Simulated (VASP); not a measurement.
Runs of VASP 6.6.1 on Li. The structure is that of space group Im-3m (No. 229), or close to it. The cells are those of the table. 

| task | level | cell | cutoff (eV) | gap on the mesh (eV) | pressure (GPa) | relaxed volume (Å³/atom) |
| --- | --- | --- | --- | --- | --- | --- |
| relaxation of cell and atoms | r2SCAN+rVV10 | relaxed from a = 3.039 Å, angles 109.5°, 1 atom | 830 | none | -0.1 | (a) |
| relaxation of cell and atoms | PBE+D4 | relaxed from a = 3.039 Å, angles 109.5°, 1 atom | 750 | none | -0.1 | 20.12 |
| single point | r2SCAN+rVV10 | a = 3.007 Å, angles 109.5°, 1 atom | 830 | none | -0.1 | - |
| single point | PBE+D4 | a = 2.963 Å, angles 109.5°, 1 atom | 750 | none | -0.1 | - |

Alike in all rows: potentials or basis VASP PAW PBE potentials, release 64 (Li_sv); no spin polarisation; k mesh 11 × 11 × 11; smearing fermi-dirac 0.1 eV.

Q: Estimate the missing entries.

A: (a) 20.97.

Caveats: the PAW data sets were made with another functional, which shifts forces and pressure a little (at least some runs).

A gap of «none» marks levels without a gap at the run's occupations.

Run times: 4 timed runs behind this took 13 s to 4.1 min of wall time each, on one MPI rank of Intel Xeon (Emerald Rapids) or Intel Xeon 8481C. Of these: PBE+D4 single point, 13 s; PBE+D4 cell relaxation, 18 s. Launch command: `mpirun -np 1 vasp_std > vasp.out`. Each time covers all that its run computed. The hosts were shared, so the times are rough.
